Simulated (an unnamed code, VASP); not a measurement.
**Two plane-wave programs on NiO**

```xyz
2
Lattice="2.5046 0.0000 0.0000 0.0000 2.5046 0.0000 0.0000 0.0000 2.5046" Properties=species:S:1:pos:R:3 pbc="T T T"
Ni    0.0000    0.0000    0.0000
O     1.2523    1.2523    1.2523
```

Alike in both runs: task single point; functional PBEsol; k mesh 7 × 7 × 7; occupations gaussian, width 0.05 eV; no spin polarisation; Hubbard terms Ni d U = 1.0 eV.

|  | VASP | unnamed code |
| --- | --- | --- |
| version | VASP 6.6.1 | unnamed code |
| potentials or method | VASP PAW PBE potentials, release 64 (Ni, O) | scalar-relativistic, plane waves, PAW |
| plane-wave cutoff (eV) | 600 | 420 |
| valence electrons in the cell | 16 | 24 |

|  | VASP | unnamed code | unnamed code less VASP |
| --- | --- | --- | --- |
| gap on the k mesh at the Fermi level (eV) | none | none | - |
| pressure (GPa) | 8.5 | 11.2 | +2.73 |

VASP's potentials were made for PBE, not for PBEsol. The programs project onto different local orbitals, so the same U acts differently, and such runs can settle in different states. A gap of «none» marks a metal or a gap that the smearing closes. VASP's potentials hold 16 valence electrons a cell and the unnamed code's 24, so a difference there can come from the potentials and not from the codes. The unnamed code's warnings: filled band counts differ across k points.

Time and hardware:

|  | VASP | unnamed code |
| --- | --- | --- |
| wall time | not given | 0.98 s |
| run on | 1 core | 2 threads |
| processor | Intel Xeon 8259CL | Arm Neoverse V2 |
| launch command | `mpirun -np 1 vasp_std > vasp.out` | `dft run input.yaml --threads 2 --pin off --max-ram 3072MiB --backend cpu --events-out ev --progress --plain --runs-dir out` |

Each run was timed once on a shared host, so it is rough. A run may also have computed things that aren't shown. The unnamed code was a development build.
